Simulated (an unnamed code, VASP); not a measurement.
# SnO2 in VASP and in the unnamed code

INCAR

```
SYSTEM = SnO2
PREC     = Accurate       ! precision mode
ENCUT    = 600            ! plane-wave cutoff, eV
EDIFF    = 1E-6           ! SCF threshold, eV
ISMEAR   = 0              ! smearing method
SIGMA    = 0.02           ! smearing width, eV
LREAL    = .FALSE.        ! projectors in reciprocal space
LASPH    = .TRUE.         ! aspherical terms in the spheres
NELM     = 80             ! most SCF steps
ALGO     = Normal         ! electronic algorithm
ISIF     = 3              ! what is computed and relaxed
LWAVE    = .FALSE.        ! write WAVECAR
LCHARG   = .FALSE.        ! write CHGCAR
GGA      = PE             ! functional
IBRION   = 2              ! ionic algorithm
NSW      = 100            ! ionic steps
EDIFFG   = -0.01          ! ionic threshold
```

KPOINTS

```
regular mesh
0
G
  12 12 6
  0 0 0
```

Contents of POSCAR:

```
SnO2
1.0
    3.2281336330      0.0000000000      0.0000000000
   -1.6140668165      2.7956457329      0.0000000000
    0.0000000000      0.0000000000      5.1835328103
Sn O
1 2
Direct
    0.0000000000      0.0000000000      0.0000000000
    0.3333333333      0.6666666667      0.1949583693
    0.6666666667      0.3333333333      0.8050416307
```

Input for the unnamed code:

```yaml
crystal:
  lattice:
    - [3.2281336343, 0.0, 0.0]
    - [-1.6140668171, 2.7956457341, 0.0]
    - [0.0, 0.0, 5.1835328384]
  atoms:
    - { symbol: Sn, position: [0.0, 0.0, 0.0] }
    - { symbol: O, position: [0.3333333333, 0.6666666667, 0.1949583686] }
    - { symbol: O, position: [0.6666666667, 0.3333333333, 0.8050416314] }
basis:
  ecutwfc: 420
kpoints:
  mp_grid: { grid: [12, 12, 6] }
hamiltonian:
  xc: pbe
scf:
  occupations: { method: gaussian, width: 0.02 }
output:
  forces: true
  stress: true
  eigenvalues: true
  write_density: true
  write_potential: true
  elf: true
  volumetric_format: npy
relax:
  adjacent_minimum: "off"
  f_tol: 0.01
  max_steps: 80
  cell: { stress_tol: 0.05 }
```

Alike in both runs: task relaxation of cell and atoms; functional PBE; k mesh 12 × 12 × 6; occupations gaussian, width 0.02 eV; no spin polarisation.

|  | VASP | unnamed code |
| --- | --- | --- |
| version | VASP 6.6.1 | unnamed code |
| potentials or method | VASP PAW PBE potentials, release 64 (Sn_d, O) | scalar-relativistic, plane waves, PAW |
| plane-wave cutoff (eV) | 600 | 420 |
| valence electrons in the cell | 26 | 26 |

|  | VASP | unnamed code | unnamed code less VASP |
| --- | --- | --- | --- |
| gap on the k mesh at the Fermi level, each at its own relaxed structure (eV) | 2.14 | 2.30 | +0.160 |
| relaxed volume (Å³/atom) | 15.65 | 16.51 | +0.866 |
| relaxed length of the cell vector where the two differ most in proportion (Å) | 5.188 | 5.490 | +0.3023 |

One of these differences is far larger than is usual between the two programs; its cause wasn't traced.

Run times:

- unnamed code: 89 s of wall time on 1 thread of an Arm Neoverse V1, started by `dft run input.yaml --threads 1 --pin off --max-ram 2560MiB --backend cpu --events-out ev --progress --plain --runs-dir out`.

Each run was timed once on a host shared with other jobs, which can slow it. The unnamed code's time covers its whole relaxation, of 18 steps. The unnamed code was a development build.
